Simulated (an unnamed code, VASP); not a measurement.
## ScSi2: VASP beside the unnamed code

```xyz
3
Lattice="4.0359 0.0000 0.0000 -2.0179 3.4952 0.0000 0.0000 0.0000 3.6029" Properties=species:S:1:pos:R:3 pbc="T T T"
Sc    0.0000    0.0000    0.0000
Si    0.0000    2.3301    1.8015
Si    2.0179    1.1651    1.8015
```

Alike in both runs: functional PBE; k mesh 6 × 6 × 6; occupations gaussian, width 0.1 eV; no spin polarisation.

The unnamed code relaxed the structure, and its values are those at the end. VASP's run is a single point on that final structure, the one shown.

|  | VASP | unnamed code |
| --- | --- | --- |
| version | VASP 6.6.1 | unnamed code |
| potentials or method | VASP PAW PBE potentials, release 64 (Sc_sv, Si) | scalar-relativistic, plane waves, PAW |
| plane-wave cutoff (eV) | 500 | 420 |
| valence electrons in the cell | 19 | 19 |

```csv
,VASP,unnamed code,unnamed code less VASP
gap on the k mesh at the Fermi level (eV),none,none,-
pressure (GPa),-0.2,-0.2,-0.02
```

A gap of «none» marks a metal or a gap that the smearing closes.

Run times:

|  | VASP | unnamed code |
| --- | --- | --- |
| wall time | not given | 6.9 s |
| run on | 1 core | 1 thread |
| processor | Intel Xeon 8259CL | Arm Neoverse V1 |
| launch command | `mpirun -np 1 vasp_std > vasp.out` | `dft run input.yaml --threads 1 --pin off --max-ram 2560MiB --backend cpu --events-out ev --progress --plain --runs-dir out` |

Each run was timed once on a shared host, so it is rough. The unnamed code's time covers its whole relaxation, of 4 steps. The unnamed code was a development build. These times show the scale of the cost.
